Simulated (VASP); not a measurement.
# Pt (P6_3/mmc) in VASP: further runs

Runs on Pt. Level: PBEsol. Tasks: single point, relaxation of cell and atoms.

Program: VASP 6.6.1. These are calculated values, not measurements. Logs are shortened: lines on timing, memory, paths and dates and some standing lists are left out, and cuts for length are marked.

### Step 1. The cell of the first run

The structure is hexagonal, space group P6_3/mmc (No. 194). The conventional cell has a = 3.069 Å, b = 3.069 Å, c = 8.359 Å, α = 90.00°, β = 90.00°, γ = 120.00°. Within 2.4 Å of Pt (site symmetry -6m2) lie 3 Pt at 1.77 Å. Pt (site symmetry -6m2) has 3 Pt at 1.77 Å within 2.4 Å.

This isn't the form of Pt at room conditions, which is fcc.

### Step 2. Single point, PBEsol

Contents of INCAR:

```
SYSTEM = Pt
PREC = Accurate
ENCUT = 520
EDIFF = 1E-7
ISMEAR = 0
SIGMA = 0.1
LREAL = .FALSE.
LASPH = .TRUE.
NELM = 60
ALGO = Normal
ISIF = 2
LWAVE = .FALSE.
LCHARG = .FALSE.
GGA = PS
NBANDS = 28
```

Contents of KPOINTS:

```
Automatic mesh
0
G
  6 6 2
  0 0 0
```

Contents of POSCAR:

```
Pt
1.0
    3.0691535342      0.0000000000      0.0000000000
   -1.5345767671      2.6579649287      0.0000000000
    0.0000000000      0.0000000000      8.3590766987
Pt
4
Direct
    0.0000000000      0.0000000000      0.2500000000
    0.0000000000      0.0000000000      0.7500000000
    0.3333333333      0.6666666667      0.7500000000
    0.6666666667      0.3333333333      0.2500000000
```

Potentials or basis: VASP PAW PBE potentials, release 64 (Pt).

Launch:

```bash
> cat potpaw_PBE.64/Pt/POTCAR > POTCAR
> mpirun -np 1 vasp_std > vasp.out
```

OUTCAR:

```text
SYSTEM = Pt
   PREC = Accurate
   ENCUT = 520
   EDIFF = 1E-7
   ISMEAR = 0
   LREAL = .FALSE.
   LASPH = .TRUE.
   NELM = 60
   ISIF = 2
   GGA = PS

 ion  position               nearest neighbor table
   1  0.000  0.000  0.250-   4 1.77   4 1.77   4 1.77
   2  0.000  0.000  0.750-   3 1.77   3 1.77   3 1.77
   3  0.333  0.667  0.750-   2 1.77   2 1.77   2 1.77
   4  0.667  0.333  0.250-   1 1.77   1 1.77   1 1.77

  LATTYP: Found a hexagonal cell.
 ALAT       =     3.0691535342
 C/A-ratio  =     2.7235772357

  Lattice vectors:

 A1 = (   3.0691535342,   0.0000000000,   0.0000000000)
 A2 = (  -1.5345767671,   2.6579649287,   0.0000000000)
 A3 = (   0.0000000000,   0.0000000000,   8.3590766987)

Analysis of symmetry for initial positions (statically):
=====================================================================
 Subroutine PRICEL returns:
 Original cell was already a primitive cell.

 Routine SETGRP: Setting up the symmetry group for a
 hexagonal supercell.

 Subroutine GETGRP returns: Found 24 space group operations
 (whereof 12 operations were pure point group operations)
 out of a pool of 24 trial point group operations.

The static configuration has the point symmetry D_3d.
 The point group associated with its full space group is D_6h.

Analysis of symmetry for dynamics (positions and initial velocities):
=====================================================================
 Subroutine PRICEL returns:
 Original cell was already a primitive cell.

 Routine SETGRP: Setting up the symmetry group for a
 hexagonal supercell.

 Subroutine GETGRP returns: Found 24 space group operations
 (whereof 12 operations were pure point group operations)
 out of a pool of 24 trial point group operations.

The dynamic configuration has the point symmetry D_3d.
 The point group associated with its full space group is D_6h.

 Subroutine INISYM returns: Found 24 space group operations
 (whereof 12 operations are pure point group operations),
 and found     1 'primitive' translations

----------------------------------------------------------------------------------------

                                     Primitive cell

  volume of cell :      68.1909

  direct lattice vectors                    reciprocal lattice vectors
     3.069153534  0.000000000  0.000000000     0.325822735  0.188113844  0.000000000
    -1.534576767  2.657964929  0.000000000     0.000000000  0.376227688  0.000000000
     0.000000000  0.000000000  8.359076699     0.000000000  0.000000000  0.119630437

  length of vectors
     3.069153534  3.069153534  8.359076699     0.376227688  0.376227688  0.119630437

  position of ions in fractional coordinates (direct lattice)
     0.000000000  0.000000000  0.250000000
     0.000000000  0.000000000  0.750000000
     0.333333333  0.666666667  0.750000000
     0.666666667  0.333333333  0.250000000

  ion indices of the primitive-cell ions
   primitive index   ion index
                 1           1
                 2           2
                 3           3
                 4           4

----------------------------------------------------------------------------------------

 KPOINTS: Automatic mesh

Automatic generation of k-mesh.
 Grid dimensions read from file:
 generate k-points for:    6    6    2

 Generating k-lattice:

  Cartesian coordinates                     Fractional coordinates (reciprocal lattice)
     0.054303789  0.031352307  0.000000000     0.166666667  0.000000000  0.000000000
     0.000000000  0.062704615  0.000000000     0.000000000  0.166666667  0.000000000
     0.000000000  0.000000000  0.059815219     0.000000000  0.000000000  0.500000000

  Length of vectors
     0.062704615  0.062704615  0.059815219

  Shift w.r.t. Gamma in fractional coordinates (k-lattice)
     0.000000000  0.000000000  0.000000000

 Subroutine IBZKPT returns following result:
 ===========================================

 Found     14 irreducible k-points:

 Following reciprocal coordinates:
            Coordinates               Weight
  0.000000  0.000000  0.000000      1.000000
  0.166667  0.000000  0.000000      6.000000
  0.333333 -0.000000  0.000000      6.000000
  0.500000  0.000000  0.000000      3.000000
  0.166667  0.166667  0.000000      6.000000
  0.333333  0.166667  0.000000     12.000000
  0.333333  0.333333  0.000000      2.000000
  0.000000  0.000000  0.500000      1.000000
  0.166667  0.000000  0.500000      6.000000
  0.333333 -0.000000  0.500000      6.000000
  0.500000  0.000000  0.500000      3.000000
  0.166667  0.166667  0.500000      6.000000
  0.333333  0.166667  0.500000     12.000000
  0.333333  0.333333  0.500000      2.000000
   k-points           NKPTS =     14   k-points in BZ     NKDIM =     14   number of bands    NBANDS=     28
   number of dos      NEDOS =    301   number of ions     NIONS =      4
   total plane-waves  NPLWV =  36864
   dimension x,y,z NGX =    24 NGY =   24 NGZ =   64
   dimension x,y,z NGXF=    48 NGYF=   48 NGZF=  128
   ions per type =               4
   NGX,Y,Z   is equivalent  to a cutoff of  13.00, 13.00, 12.73 a.u.
   NGXF,Y,Z  is equivalent  to a cutoff of  26.00, 26.00, 25.46 a.u.
 SYSTEM =  Pt
   PREC   = accura    normal or accurate (medium, high low for compatibility)
   ISTART =      0    job   : 0-new  1-cont  2-samecut
   ICHARG =      2    charge: 1-file 2-atom 10-const
   ISPIN  =      1    spin polarized calculation?
   LNONCOLLINEAR =      F non collinear calculations
   LSORBIT =      F    spin-orbit coupling
   LASPH  =      T    aspherical Exc in radial PAW
   ENCUT  =  520.0 eV  38.22 Ry    6.18 a.u.   5.71  5.71 15.54*2*pi/ulx,y,z
   NELM   =     60;   NELMIN=  2; NELMDL= -5     # of ELM steps
   EDIFF  = 0.1E-06   stopping-criterion for ELM
   LREAL  =      F    real-space projection
   EDIFFG = 0.1E-05   stopping-criterion for IOM
   NSW    =      0    number of steps for IOM
   IBRION =     -1    ionic relax: 0-MD 1-quasi-New 2-CG
   NFREE  =      0    steps in history (QN), initial steepest desc. (CG)
   ISIF   =      2    stress and relaxation
   ISYM   =      2    0-nonsym 1-usesym 2-fastsym
   POTIM  = 0.5000    time-step for ionic-motion
   TEBEG  =    0.0;   TEEND  =   0.0 temperature during run
   PSTRESS=    0.0 pullay stress
   NELECT =      40.0000    total number of electrons
   NUPDOWN=      -1.0000    fix difference up-down
   EMIN   =  10.00;   EMAX   =-10.00  energy-range for DOS
   EFERMI =   0.00;   METHOD = LEGACY
   ISMEAR =     0;   SIGMA  =   0.10  broadening in eV -4-tet -1-fermi 0-gaus
   EFERMI_NEDOS =   21; number of points for ismear=-14 and -15
   IALGO  =     38    algorithm
   IMIX   =      4    mixing-type and parameters
     AMIX     =   0.40;   BMIX     =  1.00
     AMIX_MAG =   1.60;   BMIX_MAG =  1.00
  volume/ion in A,a.u.               =      17.05       115.04
  Fermi-wavevector in a.u.,A,eV,Ry     =   1.370417  2.589713 25.552327  1.878043
  Thomas-Fermi vector in A             =   2.496205
   LORBIT       =      0    0 simple, 1 ext, 2 COOP (PROOUT), +10 PAW based schemes
   GGA     = PS    functional components
   LHFCALC =     F    Hartree Fock is set to
   AEXX    =    0.0000 exact exchange contribution
   IVDW    =     0    specifies the selected vdW correction
   LEPSILON=     F    determine dielectric tensor
   LRPA    =     F    only Hartree local field effects (RPA)
 non-spin polarized calculation
 Gauss-broadening in eV      SIGMA  =   0.10
  energy-cutoff  :      520.00
  volume of cell :       68.19
 maximum number of plane-waves:      1855
 NGX is ok and might be reduce to    24

 number of electron      39.9999994 magnetization

 Free energy of the ion-electron system (eV)
  ---------------------------------------------------
  ext. energy  EPLUGINS =         0.00000000
  ---------------------------------------------------
  free energy    TOTEN  =        35.10511700 eV

  energy without entropy =       35.13932786  energy(sigma->0) =       35.12222243

 E-fermi :  11.1917     XC(G=0): -11.6804

 val. band max:       11.1461417329   @ k =   0.1667   0.1667   0.5000
 cond. band min:      11.1938299058   @ k =   0.1667   0.1667   0.0000
 fundamental gap:      0.0476881729
 Fermi energy:        11.1917338720

 k-point     1 :       0.0000    0.0000    0.0000
  band No.  band energies     occupation
      1      -2.1463      2.00000
      2      -2.1457      2.00000
      3       0.0600      2.00000
      4       0.0600      2.00000
      5       0.0750      2.00000
      6       0.0750      2.00000
[... 20 lines left out ...]
     27      22.3051      0.00000
     28      23.4917      0.00000

 k-point     2 :       0.1667    0.0000    0.0000
  band No.  band energies     occupation
      1      -1.6646      2.00000
      2      -1.6623      2.00000
      3      -0.4619      2.00000
      4      -0.4580      2.00000
      5      -0.3214      2.00000
      6      -0.2935      2.00000
[... 20 lines left out ...]
     27      23.2773      0.00000
     28      23.5463      0.00000

 k-point     3 :       0.3333   -0.0000    0.0000
  band No.  band energies     occupation
      1      -4.0286      2.00000
      2      -4.0252      2.00000
      3      -2.0629      2.00000
      4      -2.0623      2.00000
      5      -0.9521      2.00000
      6      -0.9130      2.00000
[... 20 lines left out ...]
     27      19.2598      0.00000
     28      20.0328      0.00000

 k-point     4 :       0.5000    0.0000    0.0000
  band No.  band energies     occupation
      1      -5.0852      2.00000
      2      -5.0835      2.00000
      3      -2.8158      2.00000
      4      -2.8158      2.00000
      5      -1.2232      2.00000
      6      -1.1808      2.00000
[... 268 lines left out ...]
     27      20.8517      0.00000
     28      20.8517      0.00000

 k-point    13 :       0.3333    0.1667    0.5000
  band No.  band energies     occupation
      1      -5.7215      2.00000
      2      -5.7215      2.00000
      3      -1.8129      2.00000
      4      -1.8129      2.00000
      5      -1.3601      2.00000
      6      -1.3601      2.00000
[... 20 lines left out ...]
     27      18.5641      0.00000
     28      18.5641      0.00000

 k-point    14 :       0.3333    0.3333    0.5000
  band No.  band energies     occupation
      1      -6.5418      2.00000
      2      -6.5418      2.00000
      3      -2.2936      2.00000
      4      -2.2936      2.00000
      5       0.3229      2.00000
      6       0.3229      2.00000
[... 20 lines left out ...]
     27      18.3726      0.00000
     28      18.3726      0.00000

------------------------ aborting loop because EDIFF is reached ----------------------------------------

  FORCE on cell =-STRESS in cart. coord.  units (eV):
  Direction    XX          YY          ZZ          XY          YZ          ZX
  --------------------------------------------------------------------------------------
  -------------------------------------------------------------------------------------
  Total      225.7321971    225.7321971     -0.6217761     -0.0000000      0.0000000      0.0000000
  in kB     5303.6874166   5303.6874165    -14.6089311     -0.0000000      0.0000000      0.0000000
  external PRESSURE =    3530.9219673 kB  Pullay stress =       0.0000000 kB

 VOLUME and BASIS-vectors are now :
 -----------------------------------------------------------------------------
  energy-cutoff  :      520.00
  volume of cell :       68.19
      direct lattice vectors                 reciprocal lattice vectors
     3.069153534  0.000000000  0.000000000     0.325822735  0.188113844  0.000000000
    -1.534576767  2.657964929  0.000000000     0.000000000  0.376227688  0.000000000
     0.000000000  0.000000000  8.359076699     0.000000000  0.000000000  0.119630437

 POSITION                                       TOTAL-FORCE (eV/Angst)
 -----------------------------------------------------------------------------------
      0.00000      0.00000      2.08977         0.000000      0.000000      0.000000
      0.00000      0.00000      6.26931        -0.000000     -0.000000      0.000000
     -0.00000      1.77198      6.26931         0.000000      0.000000      0.000000
      1.53458      0.88599      2.08977         0.000000     -0.000000     -0.000000
 -----------------------------------------------------------------------------------
    total drift:                                0.000000     -0.000000     -0.000000

  FREE ENERGIE OF THE ION-ELECTRON SYSTEM (eV)
  ---------------------------------------------------
  free  energy   TOTEN  =        35.1051169950 eV

  energy  without entropy=       35.1393278571  energy(sigma->0) =       35.12222243
```

It took 13 s on 1 thread of Intel Xeon Platinum 8559C (Emerald Rapids), shared host; peak memory 0.18 GiB.

What came out:

| Item | Value |
| --- | --- |
| Free energy | 35.1051 eV |
| Pressure | 353.1 GPa |
| Band gap on the k mesh | zero (bands 20 and 21 overlap by 4.66 eV) |

Stress tensor (GPa, compression positive):
```
530.37   0.00   0.00
  0.00 530.37   0.00
  0.00   0.00  -1.46
```

Levels at points of the mesh, in eV from the Fermi level:
```csv
k point,band 16,band 17,band 18,band 19,band 20,band 21,band 22,band 23,band 24,band 25
"(0.00, 0.00, 0.00)",-6.40,-3.97,-2.50,-2.50,-2.47,-2.47,-1.15,-1.05,0.06,5.80
"(0.50, 0.00, 0.00)",-4.39,-1.78,-1.33,-0.21,-0.21,0.88,0.88,3.65,4.26,5.22
"(0.00, 0.00, 0.50)",-6.40,-2.48,-2.48,-2.48,-2.48,-2.13,-2.13,-1.10,-1.10,8.28
"(0.50, 0.00, 0.50)",-4.57,-1.67,-1.67,-0.21,-0.21,0.88,0.88,4.88,4.88,5.45
```

Caveat: the k points lie up to 0.39 Å⁻¹ apart, too coarse for converged energies and pressures of a metal; atoms lie so close that the PAW spheres overlap strongly, which falsifies energies and pressures; the PAW data sets were made with another functional, which shifts forces and pressure a little; spin-orbit coupling is left out, which moves the levels of the heavy elements.

### Step 3. Single point, PBEsol

This run uses another cell than the first one, of 19.72 Å³/atom.

Contents of INCAR:

```
PREC     = Accurate       # precision mode
ENCUT    = 520            # plane-wave cutoff, eV
EDIFF    = 1E-6           # SCF threshold, eV
ISMEAR   = 0              # smearing method
SIGMA    = 0.1            # smearing width, eV
LREAL    = False          # projectors in reciprocal space
LASPH    = True           # aspherical terms in the spheres
NELM     = 80             # most SCF steps
ALGO     = Fast           # electronic algorithm
ISIF     = 2              # what is computed and relaxed
LWAVE    = False          # write WAVECAR
LCHARG   = False          # write CHGCAR
GGA      = PS             # functional
NBANDS   = 28             # bands
```

Contents of KPOINTS:

```
regular mesh
0
Gamma
  6 6 2
```

Contents of POSCAR:

```
Pt
1.0
    4.3006861589      0.0000000000      0.0000000000
   -2.1503430795      3.7245034674      0.0000000000
    0.0000000000      0.0000000000      4.9248708735
Pt
4
Direct
    0.0000000000      0.0000000000      0.2500000000
    0.0000000000      0.0000000000      0.7500000000
    0.3333333333      0.6666666667      0.7500000000
    0.6666666667      0.3333333333      0.2500000000
```

Potentials or basis: VASP PAW PBE potentials, release 64 (Pt).

Launch:

```bash
> cat potpaw_PBE.64/Pt/POTCAR > POTCAR
> mpirun -np 1 vasp_std > vasp.out
```

Wall time 20 s (1 thread of Intel Xeon Platinum 8559C (Emerald Rapids), shared host); peak memory 0.19 GiB.

The run converged. Its results:

| Quantity | Value |
| --- | --- |
| Free energy | -23.8733 eV |
| Pressure | -0.5 GPa |
| Band gap on the k mesh | zero (bands 20 and 21 overlap by 1.68 eV) |

Stress tensor (GPa, compression positive):
```
-0.46  0.00  0.00
 0.00 -0.46  0.00
 0.00  0.00 -0.61
```

Levels at points of the mesh, in eV from the Fermi level:
| k point | band 15 | band 16 | band 17 | band 18 | band 19 | band 20 | band 21 | band 22 | band 23 | band 24 |
| --- | --- | --- | --- | --- | --- | --- | --- | --- | --- | --- |
| (0.00, 0.00, 0.00) | -2.44 | -1.49 | -0.49 | -0.49 | -0.19 | -0.19 | 0.19 | 0.50 | 4.72 | 7.04 |
| (0.50, 0.00, 0.00) | -1.05 | -0.45 | -0.31 | -0.12 | -0.06 | 0.32 | 0.89 | 1.29 | 2.23 | 3.50 |
| (0.00, 0.00, 0.50) | -2.23 | -2.23 | -1.06 | -1.06 | -0.85 | -0.85 | -0.85 | -0.85 | 8.04 | 8.04 |
| (0.50, 0.00, 0.50) | -0.65 | -0.65 | -0.56 | -0.56 | -0.16 | -0.16 | -0.10 | -0.10 | 1.61 | 1.61 |

Caveat: the k points lie up to 0.64 Å⁻¹ apart, too coarse for converged energies and pressures of a metal; the PAW data sets were made with another functional, which shifts forces and pressure a little; spin-orbit coupling is left out, which moves the levels of the heavy elements.

(Part 1 of 2 ends here.)

The gap in the log of VASP goes by the Fermi energy; the results here count the filled bands.